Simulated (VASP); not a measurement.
# PIr: single point with PBE

Crystal: PIr.

```
P Ir
1.0
     0.00000    2.63137    2.63137
     2.63137    0.00000    2.63137
     2.63137    2.63137    0.00000
P Ir
1 1
Direct
  0.75000 0.75000 0.75000
  0.00000 0.00000 0.00000
```

The cell was generated, and may not be a known phase.

```json
{"Program": "VASP 6.6.1", "Task": "single point", "Functional": "PBE", "Potentials or basis": "VASP PAW PBE potentials, release 64 (P, Ir)", "Cutoff": "500 eV", "k mesh": "6 × 6 × 6", "Occupations": "gaussian, width 0.1 eV", "Spin": "no spin polarisation"}
```

```json
{
 "Pressure": "0.1 GPa",
 "Band gap on the k mesh": "zero (bands 7 and 8 overlap by 4.01 eV)"
}
```

Levels at points of the mesh, in eV from the Fermi level:
| k point | band 3 | band 4 | band 5 | band 6 | band 7 | band 8 | band 9 | band 10 | band 11 | band 12 |
| --- | --- | --- | --- | --- | --- | --- | --- | --- | --- | --- |
| (0.00, 0.00, 0.00) | -5.96 | -5.96 | -3.03 | -3.03 | 3.26 | 4.78 | 4.78 | 4.78 | 7.17 | 7.17 |
| (0.50, 0.00, 0.00) | -5.50 | -5.50 | -2.66 | -2.66 | -2.30 | 2.07 | 2.07 | 4.48 | 8.87 | 8.87 |
| (0.50, 0.50, 0.00) | -4.21 | -4.21 | -3.32 | -2.25 | -2.18 | -0.68 | -0.68 | 6.63 | 6.68 | 11.05 |

Run time: 9.1 s on 1 thread of Intel(R) Xeon(R) Processor (Emerald Rapids), on a shared host, peak memory 0.15 GiB.

Caveat: spin-orbit coupling is left out, which moves the levels of the heavy elements.
